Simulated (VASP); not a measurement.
A run of VASP 6.6.1:

The input INCAR:

```
PREC = Accurate
ENCUT = 500
EDIFF = 1E-7
ISMEAR = 0
SIGMA = 0.1
LREAL = False
LASPH = True
NELM = 120
ALGO = Normal
ISIF = 3
LWAVE = False
LCHARG = False
GGA = CA
IBRION = 2
NSW = 60
EDIFFG = -0.03
GGA_COMPAT = False
NELMIN = 4
```

The input KPOINTS:

```
Automatic mesh
0
Gamma
  6 6 6
```

Contents of POSCAR:

```
IrPt3
1.0
    3.9500000000      0.0000000000      0.0000000000
    0.0000000000      3.9500000000      0.0000000000
    0.0000000000      0.0000000000      3.9500000000
Ir Pt
1 3
Direct
    0.0000000000      0.0000000000      0.0000000000
    0.0000000000      0.5000000000      0.5000000000
    0.5000000000      0.0000000000      0.5000000000
    0.5000000000      0.5000000000      0.0000000000
```

Potentials or basis: VASP PAW LDA potentials, release 64 (Ir, Pt).

Launch:

```console
$ cat potpaw_LDA.64/Ir/POTCAR potpaw_LDA.64/Pt/POTCAR > POTCAR
$ mpirun -np 1 vasp_std > vasp.out
```

Hardware: 1 thread of Intel(R) Xeon(R) Processor (Emerald Rapids) (shared host).

**Question.** How long does it take, and how much memory?

**Answer.** Run time: 52 s on 1 thread of Intel(R) Xeon(R) Processor (Emerald Rapids), on a shared host, peak memory 0.18 GiB. Counts: scf iterations 51, k points 20, ion steps 5.
